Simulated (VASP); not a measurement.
Cd3Pd:

```
CELL_PARAMETERS angstrom
4.31784 0.00000 0.00000
0.00000 4.31784 0.00000
0.00000 0.00000 4.31784
ATOMIC_POSITIONS crystal
Cd 0.00000 0.50000 0.50000
Cd 0.50000 0.00000 0.50000
Cd 0.50000 0.50000 0.00000
Pd 0.00000 0.00000 0.00000
```

| Property | Result |
| --- | --- |
| Program | VASP 6.6.1 |
| Task | relaxation of cell and atoms |
| Functional | LDA |
| Potentials or basis | VASP PAW LDA potentials, release 64 (Cd, Pd) |
| Cutoff | 600 eV |
| k mesh | 8 × 8 × 8 |
| Occupations | fermi-dirac, width 0.05 eV |
| Spin | no spin polarisation |

At the start: pressure -11.3 GPa; volume 20.13 Å³/atom.

**Question.** How do energy, volume and symmetry change on relaxing?

**Answer.** Over 6 steps the energy falls by 110.2 meV/atom and the volume is 17.46 Å³/atom (-13.2 %); space group Pm-3m (No. 221, to 0.1 Å) before and after.

The path:
```csv
step,energy change (eV),largest force (eV/Å),pressure (GPa),volume (Å³)
1,0.0000,0.0000,-11.33,80.50
2,-0.2971,0.0000,10.31,65.03
3,-0.4408,0.0000,-0.08,69.91
4,-0.4407,0.0000,0.26,69.71
5,-0.4407,0.0000,-0.20,69.98
6,-0.4408,0.0000,0.01,69.85
```

Final structure:
```xyz
4
Lattice="4.1184 0.0000 0.0000 0.0000 4.1184 0.0000 0.0000 0.0000 4.1184" Properties=species:S:1:pos:R:3 pbc="T T T"
Cd    0.0000    2.0592    2.0592
Cd    2.0592    0.0000    2.0592
Cd    2.0592    2.0592    0.0000
Pd    0.0000    0.0000    0.0000
```

Run time: the LDA cell relaxation behind this (4 atoms in its input) took 4.4 min of wall time on one MPI rank of Intel Xeon Platinum 8175M (Skylake/Cascade Lake). Launch command: `mpirun -np 1 vasp_std > vasp.out`. The host was shared with other jobs, which can slow a run.
